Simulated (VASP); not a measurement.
Here is a VASP 6.6.1 calculation.

The input POSCAR:

```
Sr
1.0
    4.5255002317      0.0000000000      0.0000000000
   -2.2627501159      3.9191981655      0.0000000000
    0.0000000000      0.0000000000      7.4025000000
Sr
2
Direct
    0.3333333333      0.6666666667      0.2500000000
    0.6666666667      0.3333333333      0.7500000000
```

The input INCAR.step1:

```
PREC = Accurate
ENCUT = 520
ISMEAR = 0
SIGMA = 0.15
LREAL = F
LASPH = T
NELM = 100
NBANDS = 17
GGA = PE
ALGO = Normal
EDIFF = 1E-4
LWAVE = T
LCHARG = F
```

Contents of INCAR.step2:

```
PREC = Accurate
ENCUT = 520
EDIFF = 1E-6
ISMEAR = 0
SIGMA = 0.15
LREAL = F
LASPH = T
NELM = 100
ALGO = Normal
ISIF = 2
LWAVE = F
LCHARG = F
METAGGA = R2SCAN
LMIXTAU = T
NBANDS = 17
ISTART = 1
```

The input KPOINTS:

```
Automatic mesh
0
Gamma
  12 12 8
```

Potentials or basis: VASP PAW PBE potentials, release 64 (Sr_sv).

The run is started by

```console
$ cat potpaw_PBE.64/Sr_sv/POTCAR > POTCAR
$ cp INCAR.step1 INCAR
$ mpirun -np 1 vasp_std > vasp.out
$ cp INCAR.step2 INCAR
$ mpirun -np 1 vasp_std > vasp.out
```

Problem. What does it give for the pressure?

Solution. -1.3 GPa.

Problem. Estimate the band gap on the k mesh.

Solution. Zero (bands 10 and 11 overlap by 0.50 eV).

Caveat: the cell differs from its parent crystal (strain +0.050 along x and y, +0.050 along z); the PAW data sets were made with another functional, which shifts forces and pressure a little.

The r2SCAN single point behind this (2 atoms in its input) took 12 min on one MPI rank of Intel Xeon 8481C. The host was shared, so the time is rough.
